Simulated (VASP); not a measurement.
BP (m.b): single point with PBEsol+D4

Slab: BP (m.b), a slab with vacuum.

```
B P
1.0
     3.16314    0.00000    0.00000
    -1.58157    2.73936    0.00000
     0.00000    0.00000   21.34000
B P
1 1
Direct
  0.33333 0.66667 0.64668
  0.00000 0.00000 0.64551
```

- Program: VASP 6.6.1
- Task: single point
- Functional: PBEsol
- Dispersion: D4
- Potentials or basis: VASP PAW PBE potentials, release 64 (B, P)
- Cutoff: 420 eV
- k mesh: 12 × 12 × 1
- Occupations: gaussian, width 0.04 eV
- Spin: no spin polarisation

- Largest force: 0.061 eV/Å
- Band gap on the k mesh: 0.83 eV, direct
- Dispersion energy per atom: -0.071 eV

Forces on the atoms (eV/Å):
```
B    0.000  0.000 -0.061
P    0.000  0.000  0.061
```

Levels at points of the mesh, in eV from the valence-band top:
```tsv
k point	band 1	band 2	band 3	band 4	band 5	band 6	band 7	band 8
(0.00, 0.00, 0.00)	-13.92	-4.37	-1.59	-1.59	3.75	4.77	4.77	4.95
(0.50, 0.00, 0.00)	-10.98	-8.48	-3.68	-1.12	1.40	2.95	7.95	8.93
```

It took 22 s on 1 thread of Intel(R) Xeon(R) 6975P-C (Granite Rapids) (shared host), peak memory 0.26 GiB.

Caveat: the PAW data sets were made with another functional, which shifts forces and pressure a little.
